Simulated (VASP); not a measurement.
# I (Cmce) in VASP: notebook

I is run at these levels: PBE, revPBE, BLYP; tasks: single point.

All numbers are computed with VASP 6.6.1; they aren't measurements. Logs are shortened: lines on timing, memory, paths and dates and some standing lists are left out, and cuts for length are marked.

## (1) The cell of the first run

The structure is orthorhombic, space group Cmce (No. 64). Conventional cell: a = 7.270 Å, b = 4.790 Å, c = 9.793 Å, α = 90.00°, β = 90.00°, γ = 90.00°. I (site symmetry m) has 3 I at 2.68 to 3.56 Å within 3.6 Å.

## (2) Single point, PBE

Input file INCAR:

```
PREC     = Accurate       # precision mode
ENCUT    = 520            # plane-wave cutoff, eV
EDIFF    = 1E-7           # SCF threshold, eV
ISMEAR   = 0              # smearing method
SIGMA    = 0.015          # smearing width, eV
LREAL    = F              # projectors in reciprocal space
LASPH    = T              # aspherical terms in the spheres
NELM     = 80             # most SCF steps
ALGO     = Normal         # electronic algorithm
ISIF     = 2              # what is computed and relaxed
LWAVE    = F              # write WAVECAR
LCHARG   = T              # write CHGCAR
GGA      = PE             # functional
LELF     = T              # ELF
LVHAR    = T            
NBANDS   = 22             # bands
```

Input file KPOINTS:

```
Automatic mesh
0
Gamma
  7 7 3
```

Input file POSCAR:

```
I
1.0
    3.6350350000     -2.3950200000      0.0000000000
    3.6350350000      2.3950200000      0.0000000000
    0.0000000000      0.0000000000      9.7934400000
I
4
Direct
    0.6493000000      0.3507000000      0.3844000000
    0.1493000000      0.8507000000      0.1156000000
    0.3507000000      0.6493000000      0.6156000000
    0.8507000000      0.1493000000      0.8844000000
```

Potentials or basis: VASP PAW PBE potentials, release 64 (I).

The run is started by

```
$ cat potpaw_PBE.64/I/POTCAR > POTCAR
$ mpirun -np 1 vasp_std > vasp.out
```

OUTCAR:

```text
PREC = Accurate
   ENCUT = 520
   EDIFF = 1E-7
   ISMEAR = 0
   LREAL = F
   LASPH = T
   NELM = 80
   ISIF = 2
   GGA = PE

 ion  position               nearest neighbor table
   1  0.649  0.351  0.384-   3 2.68   2 3.56   2 3.56
   2  0.149  0.851  0.116-   4 2.68   1 3.56   1 3.56
   3  0.351  0.649  0.616-   1 2.68   4 3.56   4 3.56
   4  0.851  0.149  0.884-   2 2.68   3 3.56   3 3.56

  LATTYP: Found a base centered orthorhombic cell.
 ALAT       =     4.7900400000
 B/A-ratio  =     1.5177472422
 C/A-ratio  =     2.0445424255

  Lattice vectors:

 A1 = (  -3.6350350000,  -2.3950200000,   0.0000000000)
 A2 = (   3.6350350000,  -2.3950200000,   0.0000000000)
 A3 = (   0.0000000000,   0.0000000000,   9.7934400000)

Analysis of symmetry for initial positions (statically):
=====================================================================
 Subroutine PRICEL returns:
 Original cell was already a primitive cell.

 Routine SETGRP: Setting up the symmetry group for a
 base centered orthorhombic supercell.

 Subroutine GETGRP returns: Found  8 space group operations
 (whereof  4 operations were pure point group operations)
 out of a pool of  8 trial point group operations.

The static configuration has the point symmetry C_2h.
 The point group associated with its full space group is D_2h.

Analysis of symmetry for dynamics (positions and initial velocities):
=====================================================================
 Subroutine PRICEL returns:
 Original cell was already a primitive cell.

 Routine SETGRP: Setting up the symmetry group for a
 base centered orthorhombic supercell.

 Subroutine GETGRP returns: Found  8 space group operations
 (whereof  4 operations were pure point group operations)
 out of a pool of  8 trial point group operations.

The dynamic configuration has the point symmetry C_2h.
 The point group associated with its full space group is D_2h.

 Subroutine INISYM returns: Found  8 space group operations
 (whereof  4 operations are pure point group operations),
 and found     1 'primitive' translations

----------------------------------------------------------------------------------------

                                     Primitive cell

  volume of cell :     170.5230

  direct lattice vectors                    reciprocal lattice vectors
     3.635035000 -2.395020000  0.000000000     0.137550257 -0.208766524  0.000000000
     3.635035000  2.395020000  0.000000000     0.137550257  0.208766524  0.000000000
     0.000000000  0.000000000  9.793440000     0.000000000  0.000000000  0.102109167

  length of vectors
     4.353113857  4.353113857  9.793440000     0.250007070  0.250007070  0.102109167

  position of ions in fractional coordinates (direct lattice)
     0.649300000  0.350700000  0.384400000
     0.149300000  0.850700000  0.115600000
     0.350700000  0.649300000  0.615600000
     0.850700000  0.149300000  0.884400000

  ion indices of the primitive-cell ions
   primitive index   ion index
                 1           1
                 2           2
                 3           3
                 4           4

----------------------------------------------------------------------------------------

 KPOINTS: Automatic mesh

Automatic generation of k-mesh.
 Grid dimensions read from file:
 generate k-points for:    7    7    3

 Generating k-lattice:

  Cartesian coordinates                     Fractional coordinates (reciprocal lattice)
     0.019650037 -0.029823789  0.000000000     0.142857143  0.000000000  0.000000000
     0.019650037  0.029823789  0.000000000     0.000000000  0.142857143  0.000000000
     0.000000000  0.000000000  0.034036389     0.000000000  0.000000000  0.333333333

  Length of vectors
     0.035715296  0.035715296  0.034036389

  Shift w.r.t. Gamma in fractional coordinates (k-lattice)
     0.000000000  0.000000000  0.000000000

 Subroutine IBZKPT returns following result:
 ===========================================

 Found     32 irreducible k-points:

 Following reciprocal coordinates:
            Coordinates               Weight
  0.000000  0.000000  0.000000      1.000000
  0.142857  0.000000  0.000000      4.000000
  0.285714  0.000000  0.000000      4.000000
  0.428571  0.000000  0.000000      4.000000
  0.142857  0.142857  0.000000      2.000000
  0.285714  0.142857  0.000000      4.000000
[... 16 lines left out ...]
  0.428571  0.142857  0.333333      8.000000
 -0.428571  0.142857  0.333333      8.000000
 [... further k-points ...]
   k-points           NKPTS =     32   k-points in BZ     NKDIM =     32   number of bands    NBANDS=     22
   number of dos      NEDOS =    301   number of ions     NIONS =      4
   total plane-waves  NPLWV =  81920
   dimension x,y,z NGX =    32 NGY =   32 NGZ =   80
   dimension x,y,z NGXF=    64 NGYF=   64 NGZF=  160
   ions per type =               4
   NGX,Y,Z   is equivalent  to a cutoff of  12.22, 12.22, 13.58 a.u.
   NGXF,Y,Z  is equivalent  to a cutoff of  24.44, 24.44, 27.16 a.u.
 SYSTEM =  unknown system
   PREC   = accura    normal or accurate (medium, high low for compatibility)
   ISTART =      0    job   : 0-new  1-cont  2-samecut
   ICHARG =      2    charge: 1-file 2-atom 10-const
   ISPIN  =      1    spin polarized calculation?
   LNONCOLLINEAR =      F non collinear calculations
   LSORBIT =      F    spin-orbit coupling
   LASPH  =      T    aspherical Exc in radial PAW
   ENCUT  =  520.0 eV  38.22 Ry    6.18 a.u.   8.09  8.09 18.21*2*pi/ulx,y,z
   NELM   =     80;   NELMIN=  2; NELMDL= -5     # of ELM steps
   EDIFF  = 0.1E-06   stopping-criterion for ELM
   LREAL  =      F    real-space projection
   EDIFFG = 0.1E-05   stopping-criterion for IOM
   NSW    =      0    number of steps for IOM
   IBRION =     -1    ionic relax: 0-MD 1-quasi-New 2-CG
   NFREE  =      0    steps in history (QN), initial steepest desc. (CG)
   ISIF   =      2    stress and relaxation
   ISYM   =      2    0-nonsym 1-usesym 2-fastsym
   POTIM  = 0.5000    time-step for ionic-motion
   TEBEG  =    0.0;   TEEND  =   0.0 temperature during run
   PSTRESS=    0.0 pullay stress
   NELECT =      28.0000    total number of electrons
   NUPDOWN=      -1.0000    fix difference up-down
   EMIN   =  10.00;   EMAX   =-10.00  energy-range for DOS
   EFERMI =   0.00;   METHOD = LEGACY
   ISMEAR =     0;   SIGMA  =   0.01  broadening in eV -4-tet -1-fermi 0-gaus
   EFERMI_NEDOS =   21; number of points for ismear=-14 and -15
   IALGO  =     38    algorithm
   IMIX   =      4    mixing-type and parameters
     AMIX     =   0.40;   BMIX     =  1.00
     AMIX_MAG =   1.60;   BMIX_MAG =  1.00
  volume/ion in A,a.u.               =      42.63       287.69
  Fermi-wavevector in a.u.,A,eV,Ry     =   0.896465  1.694073 10.934307  0.803649
  Thomas-Fermi vector in A             =   2.018926
   LORBIT       =      0    0 simple, 1 ext, 2 COOP (PROOUT), +10 PAW based schemes
   GGA     = PE    functional components
   LHFCALC =     F    Hartree Fock is set to
   AEXX    =    0.0000 exact exchange contribution
   IVDW    =     0    specifies the selected vdW correction
   LEPSILON=     F    determine dielectric tensor
   LRPA    =     F    only Hartree local field effects (RPA)
 non-spin polarized calculation
 Gauss-broadening in eV      SIGMA  =   0.01
  energy-cutoff  :      520.00
  volume of cell :      170.52
 maximum number of plane-waves:      4633
   NGX = 17   NGY = 17   NGZ = 37

 number of electron      28.0000001 magnetization

 Free energy of the ion-electron system (eV)
  ---------------------------------------------------
  ext. energy  EPLUGINS =         0.00000000
  ---------------------------------------------------
  free energy    TOTEN  =        -5.88884560 eV

  energy without entropy =       -5.88884560  energy(sigma->0) =       -5.88884560

 E-fermi :   2.6320     XC(G=0):  -8.0158

 val. band max:        2.5077087924   @ k =   0.0000   0.0000   0.0000
 cond. band min:       3.8423758409   @ k =   0.4286   0.4286   0.0000
 fundamental gap:      1.3346670485
 Fermi energy:         2.6320472939

 k-point     1 :       0.0000    0.0000    0.0000
  band No.  band energies     occupation
      1     -11.0663      2.00000
      2     -10.6081      2.00000
      3      -8.9991      2.00000
      4      -8.0485      2.00000
      5      -2.0206      2.00000
      6      -0.6660      2.00000
[... 14 lines left out ...]
     21       9.8914      0.00000
     22      10.0042      0.00000

 k-point     2 :       0.1429    0.0000    0.0000
  band No.  band energies     occupation
      1     -11.0040      2.00000
      2     -10.5830      2.00000
      3      -8.9505      2.00000
      4      -8.0988      2.00000
      5      -2.0090      2.00000
      6      -0.8221      2.00000
[... 14 lines left out ...]
     21       9.5605      0.00000
     22       9.9144      0.00000

 k-point     3 :       0.2857    0.0000    0.0000
  band No.  band energies     occupation
      1     -10.8432      2.00000
      2     -10.5376      2.00000
      3      -8.8203      2.00000
      4      -8.2408      2.00000
      5      -2.0195      2.00000
      6      -1.2959      2.00000
[... 14 lines left out ...]
     21       9.9292      0.00000
     22      10.6231      0.00000
[... 476 lines left out ...]
 k-point    23 :       0.4286    0.1429    0.3333
  band No.  band energies     occupation
      1     -10.6903      2.00000
      2     -10.5620      2.00000
      3      -8.6074      2.00000
      4      -8.3689      2.00000
      5      -1.8137      2.00000
      6      -1.4822      2.00000
[... 14 lines left out ...]
     21       9.8657      0.00000
     22      10.2390      0.00000

 k-point    24 :      -0.4286    0.1429    0.3333
  band No.  band energies     occupation
      1     -10.5903      2.00000
      2     -10.5607      2.00000
      3      -8.5532      2.00000
      4      -8.5020      2.00000
      5      -1.7688      2.00000
      6      -1.6910      2.00000
[... 14 lines left out ...]
     21      10.5590      0.00000
     22      10.9959      0.00000

 [... further k-points ...]

------------------------ aborting loop because EDIFF is reached ----------------------------------------

  FORCE on cell =-STRESS in cart. coord.  units (eV):
  Direction    XX          YY          ZZ          XY          YZ          ZX
  --------------------------------------------------------------------------------------
  -------------------------------------------------------------------------------------
  Total        1.3263206      1.3905035      2.8534747      0.0000000      0.0000000      0.0000000
  in kB       12.4616655     13.0647065     26.8102960      0.0000000      0.0000000      0.0000000
  external PRESSURE =      17.4455560 kB  Pullay stress =       0.0000000 kB

 VOLUME and BASIS-vectors are now :
 -----------------------------------------------------------------------------
  energy-cutoff  :      520.00
  volume of cell :      170.52
      direct lattice vectors                 reciprocal lattice vectors
     3.635035000 -2.395020000  0.000000000     0.137550257 -0.208766524  0.000000000
     3.635035000  2.395020000  0.000000000     0.137550257  0.208766524  0.000000000
     0.000000000  0.000000000  9.793440000     0.000000000  0.000000000  0.102109167

 POSITION                                       TOTAL-FORCE (eV/Angst)
 -----------------------------------------------------------------------------------
      3.63503     -0.71515      3.76460         0.000000     -0.393793     -0.746183
      3.63503      1.67987      1.13212         0.000000     -0.393793      0.746183
      3.63503      0.71515      6.02884         0.000000      0.393793      0.746183
      3.63503     -1.67987      8.66132         0.000000      0.393793     -0.746183
 -----------------------------------------------------------------------------------
    total drift:                               -0.000000     -0.000000      0.000000

  FREE ENERGIE OF THE ION-ELECTRON SYSTEM (eV)
  ---------------------------------------------------
  free  energy   TOTEN  =        -5.8888456001 eV

  energy  without entropy=       -5.8888456001  energy(sigma->0) =       -5.88884560
```

It took 41 s on 1 thread of Intel Xeon 6975P-C (Granite Rapids), shared host; peak memory 0.3 GiB.

What came out:

```
Free energy            : -5.8888 eV
Pressure               : 1.7 GPa
Largest force          : 0.844 eV/Å
Band gap on the k mesh : 1.33 eV (least direct gap 1.41 eV)
```

Forces in eV/Å, atoms in the order of the input:
```
I    0.000 -0.394 -0.746
I    0.000 -0.394  0.746
I    0.000  0.394  0.746
I    0.000  0.394 -0.746
```

Stress tensor (GPa, compression positive):
```
1.25 0.00 0.00
0.00 1.31 0.00
0.00 0.00 2.68
```

Caveat: this functional lacks dispersion, which holds the molecules together, so the pressure and a relaxed volume are unreliable; spin-orbit coupling is left out, which moves the levels of the heavy elements. A k mesh can miss the band edges.

## (3) Single point, revPBE

This run uses another cell than the first one, of 72.09 Å³/atom.

Input file INCAR:

```
SYSTEM = I
PREC = Accurate
ENCUT = 520
EDIFF = 1E-6
ISMEAR = -1
SIGMA = 0.05
LREAL = .False.
LASPH = .True.
NELM = 100
ALGO = Normal
ISIF = 2
LWAVE = .False.
LCHARG = .True.
GGA = RE
LELF = .True.
LVHAR = .True.
NBANDS = 22
```

Input file KPOINTS:

```
Automatic mesh
0
Gamma
  7 7 3
  0 0 0
```

Input file POSCAR:

```
I
1.0
    5.9302990494     -2.4513978695      0.0000000000
    5.9302990494      2.4513978695      0.0000000000
    0.0000000000      0.0000000000      9.9171722480
I
4
Direct
    0.6459689162      0.3540310838      0.3789661272
    0.1459689162      0.8540310838      0.1210338728
    0.3540310838      0.6459689162      0.6210338728
    0.8540310838      0.1459689162      0.8789661272
```

Potentials or basis: VASP PAW PBE potentials, release 64 (I).

The run is started by

```
$ cat potpaw_PBE.64/I/POTCAR > POTCAR
$ mpirun -np 1 vasp_std > vasp.out
```

OUTCAR:

```text
SYSTEM = I
   PREC = Accurate
   ENCUT = 520
   EDIFF = 1E-6
   ISMEAR = -1
   LREAL = .False.
   LASPH = .True.
   NELM = 100
   ISIF = 2
   GGA = RE

 ion  position               nearest neighbor table
   1  0.646  0.354  0.379-   3 2.79   2 3.54   2 3.54
   2  0.146  0.854  0.121-   4 2.79   1 3.54   1 3.54
   3  0.354  0.646  0.621-   1 2.79   4 3.54   4 3.54
   4  0.854  0.146  0.879-   2 2.79   3 3.54   3 3.54

  LATTYP: Found a base centered orthorhombic cell.
 ALAT       =     4.9027957390
 B/A-ratio  =     2.4191499565
 C/A-ratio  =     2.0227586006

  Lattice vectors:

 A1 = (  -5.9302990494,  -2.4513978695,   0.0000000000)
 A2 = (   5.9302990494,  -2.4513978695,   0.0000000000)
 A3 = (   0.0000000000,   0.0000000000,   9.9171722480)

Analysis of symmetry for initial positions (statically):
=====================================================================
 Subroutine PRICEL returns:
 Original cell was already a primitive cell.

 Routine SETGRP: Setting up the symmetry group for a
 base centered orthorhombic supercell.

[... 169 lines left out ...]
  energy without entropy =       -5.30792163  energy(sigma->0) =       -5.30792263

 E-fermi :  -0.4809     XC(G=0):  -5.4912

 val. band max:       -1.0709615163   @ k =   0.0000   0.0000   0.0000
 cond. band min:       0.1151187879   @ k =   0.0000   0.0000   0.0000
 fundamental gap:      1.1860803043
 Fermi energy:        -0.4809225351

 k-point     1 :       0.0000    0.0000    0.0000
  band No.  band energies     occupation
      1     -13.9834      2.00000
      2     -13.5057      2.00000
      3     -12.3889      2.00000
      4     -11.5543      2.00000
      5      -5.0346      2.00000
      6      -4.0633      2.00000
[... 589 lines left out ...]
     21       6.4773      0.00000
     22       6.6957      0.00000

 [... further k-points ...]

------------------------ aborting loop because EDIFF is reached ----------------------------------------

  FORCE on cell =-STRESS in cart. coord.  units (eV):
  Direction    XX          YY          ZZ          XY          YZ          ZX
  --------------------------------------------------------------------------------------
  -------------------------------------------------------------------------------------
  Total        0.0280932     -0.0254592     -0.1179379      0.0000000      0.0000000      0.0000000
  in kB        0.1561001     -0.1414642     -0.6553233      0.0000000      0.0000000      0.0000000
  external PRESSURE =      -0.2135625 kB  Pullay stress =       0.0000000 kB

 VOLUME and BASIS-vectors are now :
 -----------------------------------------------------------------------------
  energy-cutoff  :      520.00
  volume of cell :      288.34
      direct lattice vectors                 reciprocal lattice vectors
     5.930299049 -2.451397870  0.000000000     0.084312780 -0.203965258  0.000000000
     5.930299049  2.451397870  0.000000000     0.084312780  0.203965258  0.000000000
     0.000000000  0.000000000  9.917172248     0.000000000  0.000000000  0.100835195

 POSITION                                       TOTAL-FORCE (eV/Angst)
 -----------------------------------------------------------------------------------
      5.93030     -0.71566      3.75827         0.000000      0.013418      0.021534
      5.93030      1.73574      1.20031         0.000000      0.013418     -0.021534
      5.93030      0.71566      6.15890         0.000000     -0.013418     -0.021534
      5.93030     -1.73574      8.71686         0.000000     -0.013418      0.021534
 -----------------------------------------------------------------------------------
    total drift:                               -0.000000     -0.000000     -0.000000

  FREE ENERGIE OF THE ION-ELECTRON SYSTEM (eV)
  ---------------------------------------------------
  free  energy   TOTEN  =        -5.3079236326 eV

  energy  without entropy=       -5.3079216296  energy(sigma->0) =       -5.30792263
```

Wall time 99 s (1 thread of Intel Xeon 6975P-C (Granite Rapids), shared host); peak memory 0.51 GiB.

Results:

```
Free energy            : -5.3079 eV
Pressure               : 0.0 GPa
Largest force          : 0.025 eV/Å
Band gap on the k mesh : 1.19 eV
```

Forces in eV/Å, atoms in the order of the input:
```
I    0.000  0.013  0.022
I    0.000  0.013 -0.022
I    0.000 -0.013 -0.022
I    0.000 -0.013  0.022
```

Caveat: this functional lacks dispersion, which holds the molecules together, so the pressure and a relaxed volume are unreliable; the PAW data sets were made with another functional, which shifts forces and pressure a little; spin-orbit coupling is left out, which moves the levels of the heavy elements. As with any semilocal functional, this revPBE gap is likely too small.

(Part 1 of 2 ends here.)
